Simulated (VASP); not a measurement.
A run of VASP 6.6.1 is set up as follows.

Contents of INCAR:

```
  ALGO = Fast
  EDIFF = 1E-7
  ENCUT = 520
  GGA = PE
  ISIF = 2
  ISMEAR = 0
  LASPH = True
  LCHARG = True
  LELF = True
  LREAL = False
  LVHAR = True
  LWAVE = False
  NBANDS = 16
  NELM = 100
  PREC = Accurate
  SIGMA = 0.1
```

The input KPOINTS:

```
k-points
0
Gamma
  18 18 14
```

File POSCAR:

```
Ir
1.0
    1.8772665207      1.8772665207      0.0000000000
   -1.9498412573      1.9498412573      0.0000000000
    0.0000000000      0.0000000000      3.8996825147
Ir
2
Direct
    0.0000000000      0.0000000000      0.0000000000
    0.5000000000      0.5000000000      0.5000000000
```

Potentials or basis: VASP PAW PBE potentials, release 64 (Ir).

Command:

```sh
$ cat potpaw_PBE.64/Ir/POTCAR > POTCAR
$ mpirun -np 1 vasp_std > vasp.out
```

Task: Estimate the pressure.

Result: 6.9 GPa.

Task: Estimate the band gap on the k mesh.

Result: Zero (bands 9 and 10 overlap by 3.38 eV).

Stress tensor (GPa, compression positive):
```
 9.60 11.02  0.00
11.02  9.60  0.00
 0.00  0.00  1.42
```

Caveat: the cell differs from its parent crystal (uniaxial strain along a: -3.0 %); the stress differs along the axes, from 1 to 10 GPa; spin-orbit coupling is left out, which moves the levels of the heavy elements.

Time and hardware: the PBE single point behind this (2 atoms in its input) took 4 min (wall time) on one MPI rank of Intel Xeon Platinum 8488C (Sapphire Rapids). The host was shared with other jobs, which can slow a run.
